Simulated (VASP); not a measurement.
RbOs:

```
CELL_PARAMETERS angstrom
6.06155 0.00000 0.00000
-3.03077 5.24946 0.00000
0.00000 0.00000 4.89057
ATOMIC_POSITIONS crystal
Rb 0.50000 0.00000 0.00000
Rb 0.50000 0.50000 0.00000
Rb 0.00000 0.50000 0.00000
Os 0.00000 0.00000 0.00000
Os 0.33333 0.66667 0.50000
Os 0.66667 0.33333 0.50000
```

| Quantity | Value |
| --- | --- |
| Program | VASP 6.6.1 |
| Task | relaxation of cell and atoms |
| Functional | PBE |
| Potentials or basis | VASP PAW PBE potentials, release 64 (Rb_sv, Os_sv_GW) |
| Cutoff | 560 eV |
| k mesh | 3 × 3 × 4 |
| Occupations | gaussian, width 0.1 eV |
| Spin | no spin polarisation |

At the start: pressure 6.9 GPa; volume 25.94 Å³/atom.

Task: How do energy, volume and symmetry change on relaxing?

Result: Over 9 steps the energy falls by 185.7 meV/atom and the volume is 32.05 Å³/atom (+23.6 %); space group P6/mmm (No. 191, to 0.1 Å) before and after.

Step by step:
```csv
step,energy change (eV),largest force (eV/Å),pressure (GPa),volume (Å³)
1,0.0000,0.0000,6.89,155.62
2,-0.8903,0.0000,1.76,181.93
3,-1.0415,0.0000,-0.05,198.24
4,-1.0468,0.0000,-0.38,202.14
5,-1.0465,0.0000,-0.47,203.15
6,-1.0778,0.0000,-0.42,201.01
7,-1.1096,0.0000,-0.33,195.49
8,-1.1096,0.0000,-0.33,195.78
9,-1.1142,0.0000,-0.07,192.33
```

Final structure:
```yaml
crystal:
  lattice:
    - [6.15863, 0.00000, 0.00000]
    - [-3.07931, 5.33353, 0.00000]
    - [0.00000, 0.00000, 5.85523]
  atoms:
    - { symbol: Rb, position: [0.50000, 0.00000, 0.00000] }
    - { symbol: Rb, position: [0.50000, 0.50000, 0.00000] }
    - { symbol: Rb, position: [0.00000, 0.50000, 0.00000] }
    - { symbol: Os, position: [0.00000, 0.00000, 0.00000] }
    - { symbol: Os, position: [0.33333, 0.66667, 0.50000] }
    - { symbol: Os, position: [0.66667, 0.33333, 0.50000] }
```

Caveat: the k points lie up to 0.39 Å⁻¹ apart in the final cell, too coarse for converged energies and pressures of a metal; the volume moved by over 15 % at a fixed basis, so the end points are rough.

Time and hardware: the PBE cell relaxation behind this (6 atoms in its input) took 25 min of wall time on one MPI rank of AMD EPYC 7R13 (Zen 3). The command was `mpirun -np 1 vasp_std > vasp.out`. The host was shared, so the time is rough.
